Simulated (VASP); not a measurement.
Runs of VASP 6.6.1 on GaAs (zincblende type). The structure is that of space group F-43m (No. 216), or close to it. The cells are those of the table. 

```csv
spin,cell,smearing,gap on the mesh (eV),pressure (GPa)
off,"a = 3.962 Å, angles 60.0°, 2 atoms",fermi-dirac 0.08 eV,0.54,(b)
off,"a = 3.881 Å, angles 60.0°, 2 atoms",fermi-dirac 0.08 eV,1.02,(a)
collinear,"a = 3.678 Å, angles 60.0°, 2 atoms",fermi-dirac 0.001 eV,0.78,28.3
off,"a = 3.551 Å, angles 60.0°, 2 atoms",fermi-dirac 0.08 eV,0.47,52.4
```

Alike in all rows: task single point; level LDA; potentials or basis VASP PAW LDA potentials, release 64 (Ga_d, As); k mesh 13 × 13 × 13.

Question: Estimate the missing entries.

Answer: (a) 5.7; (b) 0.3.

Caveats: an odd mesh through Γ misses points on the zone boundary, where band edges can lie; semilocal functionals underestimate gaps, and a narrow one can read as zero (at least some runs); the cell stands under pressure (at least some runs).

A k mesh can miss the band edges, and the runs leave out spin-orbit coupling on As, Ga.

Run times: 4 timed runs behind this (LDA single point; inputs of 2 atoms) took 24 s to 1.8 min of wall time each, on one MPI rank of Intel Xeon 8481C. Launch command: `mpirun -np 1 vasp_std > vasp.out`. The hosts were shared, so the times are rough.
